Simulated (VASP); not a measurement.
Set up this calculation in VASP 6.6.1, as the native input.

* Task: relaxation of shape and atoms at fixed volume
* Functional: PBE
* Potentials or basis: VASP PAW PBE potentials, release 64 (Ac, As)
* Cutoff: 600 eV
* k mesh: 10 × 10 × 6
* Occupations: gaussian, width 0.05 eV
* Spin: no spin polarisation
* Dipole correction: no
* Further INCAR settings: ALGO = Normal; EDIFF = 1e-06; IBRION = 2; EDIFFG = -0.01; NSW = 60; ISIF = 4

The structure of AcAs lies in POSCAR:

```
AcAs
1.0
    4.4411694388      0.0000000000      0.0000000000
   -2.2205847194      3.8461655565      0.0000000000
    0.0000000000      0.0000000000      7.7036576590
Ac As
2 2
Direct
    0.3333333333      0.6666666667      0.2500000000
    0.6666666667      0.3333333333      0.7500000000
    0.0000000000      0.0000000000      0.0000000000
    0.0000000000      0.0000000000      0.5000000000
```

These files were run (other wordings do the same):

INCAR

```
SYSTEM = AcAs
ALGO     = Normal         ! electronic algorithm
EDIFF    = 1E-6           ! SCF threshold, eV
EDIFFG   = -0.01          ! ionic threshold
ENCUT    = 600            ! plane-wave cutoff, eV
GGA      = PE             ! functional
IBRION   = 2              ! ionic algorithm
ISIF     = 4              ! what is computed and relaxed
ISMEAR   = 0              ! smearing method
LASPH    = .TRUE.         ! aspherical terms in the spheres
LCHARG   = .FALSE.        ! write CHGCAR
LREAL    = .FALSE.        ! projectors in reciprocal space
LWAVE    = .FALSE.        ! write WAVECAR
NELM     = 100            ! most SCF steps
NSW      = 60             ! ionic steps
PREC     = Accurate       ! precision mode
SIGMA    = 0.05           ! smearing width, eV
```

KPOINTS

```
k-points
0
G
  10 10 6
  0 0 0
```

Potentials or basis: VASP PAW PBE potentials, release 64 (Ac, As).

Command:

```console
$ cat potpaw_PBE.64/Ac/POTCAR potpaw_PBE.64/As/POTCAR > POTCAR
$ mpirun -np 1 vasp_std > vasp.out
```

Results of the run:

```
Energy gained by relaxing : 0.4 meV/atom
Ionic steps               : 3
Pressure after relaxing   : 0.1 GPa
Band gap on the k mesh    : zero (bands 16 and 17 overlap by 0.35 eV)
```

Caveat: spin-orbit coupling is left out, which moves the levels of the heavy elements.

Run time: 2.2 min on 1 thread of Intel(R) Xeon(R) 6975P-C (Granite Rapids), with other jobs on the host, peak memory 0.43 GiB.
